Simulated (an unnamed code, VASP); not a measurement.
# HF: VASP beside the unnamed code

```
F H
1.0
    15.00000    0.00000    0.00000
     0.00000   15.50000    0.00000
     0.00000    0.00000   16.00000
F H
1 1
Direct
  0.47503 0.49897 0.48269
  0.52497 0.50103 0.51731
```

Alike in both runs: functional PBE; k mesh 1 × 1 × 1; occupations gaussian, width 0.005 eV; no spin polarisation.

The unnamed code relaxed the structure, and its values are those at the end. VASP's run is a single point on that final structure, the one shown.

|  | VASP | unnamed code |
| --- | --- | --- |
| version | VASP 6.6.1 | unnamed code |
| potentials or method | VASP PAW PBE potentials, release 64 (F, H) | scalar-relativistic, plane waves, PAW |
| plane-wave cutoff (eV) | 520 | 420 |
| valence electrons in the cell | 8 | 8 |

The unnamed code gave:

| Property | Result |
| --- | --- |
| gap on the k mesh at the Fermi level (eV) | 8.57 |
| rms of the force components (eV/Å) | 0.006 |

Q: Which values does VASP return?

A: gap on the k mesh at the Fermi level (eV): 8.55; rms of the force components (eV/Å): 0.182.

One of these differences is far larger than is usual between the two programs; its cause wasn't traced.
